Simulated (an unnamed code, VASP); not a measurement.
# GaPH2 in VASP and in the unnamed code

```
CELL_PARAMETERS angstrom
3.64500 0.00000 0.00000
-1.82250 3.15666 0.00000
0.00000 0.00000 32.00000
ATOMIC_POSITIONS crystal
Ga 0.33333 0.66667 0.51313
P 0.66667 0.33333 0.48677
H 0.33333 0.66667 0.56557
H 0.66667 0.33333 0.43888
```

Alike in both runs: task single point; functional PBE; dispersion D3(BJ); k mesh 9 × 9 × 1; occupations gaussian, width 0.02 eV; no spin polarisation.

|  | VASP | unnamed code |
| --- | --- | --- |
| version | VASP 6.6.1 | unnamed code |
| potentials or method | VASP PAW PBE potentials, release 64 (Ga_d, P, H), cutoff 400 eV | scalar-relativistic, plane waves, PAW |
| valence electrons in the cell | 20 | 20 |

VASP gave:

| Property | Result |
| --- | --- |
| gap on the k mesh at the Fermi level (eV) | 2.65 |
| least direct gap on the mesh (eV) | 2.65 |
| rms of the force components (eV/Å) | 0.981 |

Question: Which values does the unnamed code return?

Answer: gap on the k mesh at the Fermi level (eV): 2.64; least direct gap on the mesh (eV): 2.64; rms of the force components (eV/Å): 0.976.

Atom by atom the forces differ by 0.007 eV/Å (rms over components).

How long it took:

|  | VASP | unnamed code |
| --- | --- | --- |
| wall time | not given | 6.1 s |
| run on | 1 core | 1 thread |
| processor | Intel Xeon 6975P-C (Granite Rapids) | Arm Neoverse V2 |
| launch command | `mpirun -np 1 vasp_std > vasp.out` | `dft run input.yaml --threads 1 --pin off --max-ram 3072MiB --backend cpu --events-out ev --progress --plain --runs-dir out` |

Each run was timed once on a shared host, so it is rough. A time includes anything else that the run computed. The unnamed code was a development build. These times show the scale of the cost.
